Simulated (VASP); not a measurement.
# Si3Ge (P-4m2) in VASP: single point with r2SCAN

Aim: the single point of Si3Ge with r2SCAN.

Everything below comes from runs of VASP 6.6.1. Logs are shortened: lines on timing, memory, paths and dates and some standing lists are left out, and cuts for length are marked.

**1. The cell of the first run**

The structure is tetragonal, space group P-4m2 (No. 115). The conventional cell has a = 3.754 Å, b = 3.754 Å, c = 5.294 Å, α = 90.00°, β = 90.00°, γ = 90.00°. Si (site symmetry 2mm) has 2 Si at 2.28 Å and 2 Ge at 2.31 Å within 3.0 Å. Si (site symmetry -4m2) has 4 Si at 2.28 Å within 3.0 Å. Ge (site symmetry -4m2) has 4 Si at 2.31 Å within 3.1 Å.

**2. Single point, r2SCAN (strain -3.5%)**

The input, POSCAR:

```
Si3Ge
1.0
    3.7539572859      0.0000000000      0.0000000000
    0.0000000000      3.7539572859      0.0000000000
    0.0000000000      0.0000000000      5.2944907185
Si Ge
3 1
Direct
    0.5000000000      0.0000000000      0.7547639268
    0.5000000000      0.5000000000      0.0000000000
    0.0000000000      0.5000000000      0.2452360732
    0.0000000000      0.0000000000      0.5000000000
```

The input, INCAR.step1:

```
SYSTEM = Si3Ge
  PREC = Accurate
  ENCUT = 520
  ISMEAR = -1
  SIGMA = 0.02
  LREAL = .FALSE.
  LASPH = .TRUE.
  NELM = 80
  NBANDS = 21
  GGA = PE
  ALGO = Normal
  EDIFF = 1E-4
  LWAVE = .TRUE.
  LCHARG = .FALSE.
```

The input, INCAR.step2:

```
SYSTEM = Si3Ge
  PREC = Accurate
  ENCUT = 520
  EDIFF = 1E-6
  ISMEAR = -1
  SIGMA = 0.02
  LREAL = .FALSE.
  LASPH = .TRUE.
  NELM = 80
  ALGO = Normal
  ISIF = 2
  LWAVE = .FALSE.
  LCHARG = .FALSE.
  METAGGA = R2SCAN
  LMIXTAU = .TRUE.
  NBANDS = 21
  ISTART = 1
```

The input, KPOINTS:

```
Automatic mesh
0
G
  6 6 6
  0 0 0
```

Potentials or basis: VASP PAW PBE potentials, release 64 (Si, Ge_d).

On the command line:

```console
$ cat potpaw_PBE.64/Si/POTCAR potpaw_PBE.64/Ge_d/POTCAR > POTCAR
$ cp INCAR.step1 INCAR
$ mpirun -np 1 vasp_std > vasp.out
$ cp INCAR.step2 INCAR
$ mpirun -np 1 vasp_std > vasp.out
```

OUTCAR:

```text
SYSTEM = Si3Ge
   PREC = Accurate
   ENCUT = 520
   EDIFF = 1E-6
   ISMEAR = -1
   LREAL = .FALSE.
   LASPH = .TRUE.
   NELM = 80
   ISIF = 2
   METAGGA = R2SCAN
   ISTART = 1

 ion  position               nearest neighbor table
   1  0.500  0.000  0.755-   2 2.28   2 2.28   4 2.31   4 2.31
   2  0.500  0.500  0.000-   1 2.28   3 2.28   1 2.28   3 2.28
   3  0.000  0.500  0.245-   2 2.28   2 2.28   4 2.31   4 2.31
   4  0.000  0.000  0.500-   1 2.31   3 2.31   3 2.31   1 2.31

  LATTYP: Found a simple tetragonal cell.
 ALAT       =     3.7539572859
 C/A-ratio  =     1.4103758555

  Lattice vectors:

 A1 = (   3.7539572859,   0.0000000000,   0.0000000000)
 A2 = (   0.0000000000,   3.7539572859,   0.0000000000)
 A3 = (   0.0000000000,   0.0000000000,   5.2944907185)

Analysis of symmetry for initial positions (statically):
=====================================================================
 Subroutine PRICEL returns:
 Original cell was already a primitive cell.

 Routine SETGRP: Setting up the symmetry group for a
 simple tetragonal supercell.

 Subroutine GETGRP returns: Found  8 space group operations
 (whereof  8 operations were pure point group operations)
 out of a pool of 16 trial point group operations.

The static configuration has the point symmetry D_2d.

Analysis of symmetry for dynamics (positions and initial velocities):
=====================================================================
 Subroutine PRICEL returns:
 Original cell was already a primitive cell.

 Routine SETGRP: Setting up the symmetry group for a
 simple tetragonal supercell.

 Subroutine GETGRP returns: Found  8 space group operations
 (whereof  8 operations were pure point group operations)
 out of a pool of 16 trial point group operations.

The dynamic configuration has the point symmetry D_2d.

 Subroutine INISYM returns: Found  8 space group operations
 (whereof  8 operations are pure point group operations),
 and found     1 'primitive' translations

----------------------------------------------------------------------------------------

                                     Primitive cell

  volume of cell :      74.6110
[... 87 lines left out ...]
   ISPIN  =      1    spin polarized calculation?
   LNONCOLLINEAR =      F non collinear calculations
   LSORBIT =      F    spin-orbit coupling
   LASPH  =      T    aspherical Exc in radial PAW
   ENCUT  =  520.0 eV  38.22 Ry    6.18 a.u.   6.98  6.98  9.84*2*pi/ulx,y,z
   NELM   =     80;   NELMIN=  2; NELMDL=  0     # of ELM steps
   EDIFF  = 0.1E-05   stopping-criterion for ELM
   LREAL  =      F    real-space projection
   EDIFFG = 0.1E-04   stopping-criterion for IOM
   NSW    =      0    number of steps for IOM
   IBRION =     -1    ionic relax: 0-MD 1-quasi-New 2-CG
   NFREE  =      0    steps in history (QN), initial steepest desc. (CG)
   ISIF   =      2    stress and relaxation
   ISYM   =      2    0-nonsym 1-usesym 2-fastsym
   POTIM  = 0.5000    time-step for ionic-motion
   TEBEG  =    0.0;   TEEND  =   0.0 temperature during run
   PSTRESS=    0.0 pullay stress
   NELECT =      26.0000    total number of electrons
   NUPDOWN=      -1.0000    fix difference up-down
   EMIN   =  10.00;   EMAX   =-10.00  energy-range for DOS
   EFERMI =   0.00;   METHOD = LEGACY
   ISMEAR =    -1;   SIGMA  =   0.02  broadening in eV -4-tet -1-fermi 0-gaus
   EFERMI_NEDOS =   21; number of points for ismear=-14 and -15
   IALGO  =     38    algorithm
   IMIX   =      4    mixing-type and parameters
     AMIX     =   0.40;   BMIX     =  1.00
     AMIX_MAG =   1.60;   BMIX_MAG =  1.00
  volume/ion in A,a.u.               =      18.65       125.87
  Fermi-wavevector in a.u.,A,eV,Ry     =   1.152033  2.177027 18.057387  1.327181
  Thomas-Fermi vector in A             =   2.288687
   LORBIT       =      0    0 simple, 1 ext, 2 COOP (PROOUT), +10 PAW based schemes
   METAGGA = R2SCAN    functional components
   LHFCALC =     F    Hartree Fock is set to
   AEXX    =    0.0000 exact exchange contribution
   IVDW    =     0    specifies the selected vdW correction
   LEPSILON=     F    determine dielectric tensor
   LRPA    =     F    only Hartree local field effects (RPA)
 non-spin polarized calculation
  energy-cutoff  :      520.00
  volume of cell :       74.61
 maximum number of plane-waves:      2032
 NGX is ok and might be reduce to    28
   NGX = 13   NGY = 13   NGZ = 19

 number of electron      25.9999981 magnetization

 Free energy of the ion-electron system (eV)
  ---------------------------------------------------
  ext. energy  EPLUGINS =         0.00000000
  ---------------------------------------------------
  free energy    TOTEN  =       -39.87073066 eV

  energy without entropy =      -39.87072976  energy(sigma->0) =      -39.87073021

 E-fermi :   6.7563     XC(G=0): -10.5738

 val. band max:        6.5757649259   @ k =   0.0000   0.0000   0.0000
 cond. band min:       6.9221801897   @ k =   0.5000   0.5000   0.0000
 fundamental gap:      0.3464152637
 Fermi energy:         6.7562657053

 k-point     1 :       0.0000    0.0000    0.0000
  band No.  band energies     occupation
      1     -18.3934      2.00000
      2     -18.3786      2.00000
      3     -18.3786      2.00000
      4     -18.3459      2.00000
      5     -18.3355      2.00000
      6      -6.9663      2.00000
[... 565 lines left out ...]
     20      15.1716      0.00000
     21      15.4424      0.00000

 [... further k-points ...]

------------------------ aborting loop because EDIFF is reached ----------------------------------------

  FORCE on cell =-STRESS in cart. coord.  units (eV):
  Direction    XX          YY          ZZ          XY          YZ          ZX
  --------------------------------------------------------------------------------------
  -------------------------------------------------------------------------------------
  Total        5.5206738      5.5206738      5.4866787      0.0000000      0.0000000      0.0000000
  in kB      118.5495259    118.5495259    117.8195245      0.0000000      0.0000000      0.0000000
  external PRESSURE =     118.3061921 kB  Pullay stress =       0.0000000 kB

 VOLUME and BASIS-vectors are now :
 -----------------------------------------------------------------------------
  energy-cutoff  :      520.00
  volume of cell :       74.61
      direct lattice vectors                 reciprocal lattice vectors
     3.753957286  0.000000000  0.000000000     0.266385556  0.000000000  0.000000000
     0.000000000  3.753957286  0.000000000     0.000000000  0.266385556  0.000000000
     0.000000000  0.000000000  5.294490718     0.000000000  0.000000000  0.188875579

 POSITION                                       TOTAL-FORCE (eV/Angst)
 -----------------------------------------------------------------------------------
      1.87698      0.00000      3.99609        -0.000000      0.000000      0.023183
      1.87698      1.87698      0.00000        -0.000000     -0.000000      0.000000
      0.00000      1.87698      1.29840        -0.000000      0.000000     -0.023183
      0.00000      0.00000      2.64725         0.000000      0.000000      0.000000
 -----------------------------------------------------------------------------------
    total drift:                               -0.000000      0.000000      0.000000

  FREE ENERGIE OF THE ION-ELECTRON SYSTEM (eV)
  ---------------------------------------------------
  free  energy   TOTEN  =       -39.8707306557 eV

  energy  without entropy=      -39.8707297582  energy(sigma->0) =      -39.87073021
```

OUTCAR.step1:

```text
SYSTEM = Si3Ge
   PREC = Accurate
   ENCUT = 520
   ISMEAR = -1
   LREAL = .FALSE.
   LASPH = .TRUE.
[... 805 lines left out ...]
      1.87698      1.87698      0.00000        -0.000000      0.000000     -0.000000
      0.00000      1.87698      1.29840        -0.000000      0.000000     -0.102116
      0.00000      0.00000      2.64725         0.000000      0.000000     -0.000000
 -----------------------------------------------------------------------------------
    total drift:                               -0.000000      0.000000     -0.000000

  FREE ENERGIE OF THE ION-ELECTRON SYSTEM (eV)
  ---------------------------------------------------
  free  energy   TOTEN  =       -20.3403640257 eV

  energy  without entropy=      -20.3403005336  energy(sigma->0) =      -20.34033228
```

Run time: 1.7 min. Hardware: 1 thread of AMD EPYC 9R45 (Zen 5), shared host; peak memory 0.18 GiB.

What came out:

| Quantity | Value |
| --- | --- |
| Free energy | -39.8707 eV |
| Pressure | 11.8 GPa |
| Largest force | 0.023 eV/Å |
| Band gap on the k mesh | 0.35 eV (least direct gap 0.64 eV) |

Forces in eV/Å, atoms in the order of the input:
```
Si   0.000  0.000  0.023
Si   0.000  0.000  0.000
Si   0.000  0.000 -0.023
Ge   0.000  0.000  0.000
```

Levels at points of the mesh, in eV from the valence-band top:
```tsv
k point	band 11	band 12	band 13	band 14	band 15	band 16
(0.00, 0.00, 0.00)	-0.05	0.00	0.00	0.64	0.86	2.77
(0.50, 0.00, 0.00)	-4.34	-1.75	-1.50	2.49	2.96	5.17
(0.50, 0.50, 0.00)	-3.38	-3.38	-3.34	0.35	0.85	0.85
(0.00, 0.00, 0.50)	-2.40	-2.16	-2.16	0.99	1.34	3.42
(0.50, 0.00, 0.50)	-1.46	-1.41	-1.30	1.66	2.18	3.42
(0.50, 0.50, 0.50)	-4.55	-4.55	-4.43	4.51	4.76	4.76
```

Caveat: the cell differs from its parent crystal (strain -3.5%); the cell stands under pressure; the PAW data sets were made with another functional, which shifts forces and pressure a little. A k mesh can miss the band edges.
